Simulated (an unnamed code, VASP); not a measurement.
# Ta: VASP and the unnamed code over several settings

```
Ta
1.0
    -1.65128    1.65128    1.65128
     1.65128   -1.65128    1.65128
     1.65128    1.65128   -1.65128
Ta
1
Cartesian
  0.0000 0.0000 0.0000
```

Single points on this cell with VASP 6.6.1 and the unnamed code. Each row is one pair of runs. Alike in all rows: smearing: fermi-dirac, width 0.05 eV; VASP's potentials, cutoff: VASP PAW PBE potentials, release 64 (Ta_pv), 520 eV; the unnamed code's potentials, cutoff: unnamed-code PAW, 420 eV.

```tsv
level	spin	k mesh	pressure (GPa), VASP	pressure (GPa), the unnamed code
PBEsol-based global hybrid	off	6 × 6 × 6	-1.4	-0.1
PBE0	non-collinear, zero start, SOC	5 × 5 × 5	2.3	3.5
B3LYP	off	6 × 6 × 6	8.7	9.0
```

Pressure (GPa): the two programs differ by at most 1.3.

VASP's potentials hold 11 valence electrons a cell and the unnamed code's 13, so a difference there can come from the potentials and not from the codes.

The k mesh is coarse, so the values compare programs but aren't converged.

The unnamed code was a development build.
